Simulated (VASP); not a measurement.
Set up this calculation in VASP 6.6.1, as the native input.

| Item | Value |
| --- | --- |
| Task | single point |
| Functional | PBEsol |
| Potentials or basis | VASP PAW PBE potentials, release 64 (Ra_sv, Te) |
| Cutoff | 500 eV |
| k mesh | 4 × 4 × 4 |
| Occupations | gaussian, width 0.05 eV |
| Spin | no spin polarisation |
| Dipole correction | no |
| Further INCAR settings | ALGO = Normal; EDIFF = 1e-06; NBANDS = 15 |

The structure of RaTe lies in POSCAR:

```
RaTe
1.0
    4.8893358684      0.0000000000      0.0000000000
   -2.4446679342      4.2342890697      0.0000000000
    0.0000000000      0.0000000000      4.4712626813
Ra Te
1 1
Direct
    0.0000000000      0.0000000000      0.0000000000
    0.6666666667      0.3333333333      0.5000000000
```

The input as run:

INCAR

```
PREC     = Accurate       # precision mode
ENCUT    = 500            # plane-wave cutoff, eV
EDIFF    = 1E-6           # SCF threshold, eV
ISMEAR   = 0              # smearing method
SIGMA    = 0.05           # smearing width, eV
LREAL    = F              # projectors in reciprocal space
LASPH    = T              # aspherical terms in the spheres
NELM     = 120            # most SCF steps
ALGO     = Normal         # electronic algorithm
ISIF     = 2              # what is computed and relaxed
LWAVE    = F              # write WAVECAR
LCHARG   = F              # write CHGCAR
GGA      = PS             # functional
NBANDS   = 15             # bands
GGA_COMPAT= F
```

KPOINTS

```
Automatic mesh
0
Gamma
  4 4 4
```

Potentials or basis: VASP PAW PBE potentials, release 64 (Ra_sv, Te).

Command:

```bash
$ cat potpaw_PBE.64/Ra_sv/POTCAR potpaw_PBE.64/Te/POTCAR > POTCAR
$ mpirun -np 1 vasp_std > vasp.out
```

It gave:

```
Pressure               : -0.5 GPa
Band gap on the k mesh : 1.46 eV
```

Caveat: the PAW data sets were made with another functional, which shifts forces and pressure a little; spin-orbit coupling is left out, which moves the levels of the heavy elements.

Wall time 18 s on 1 thread of Intel Xeon 8259CL, with other jobs on the host, peak memory 0.21 GiB.
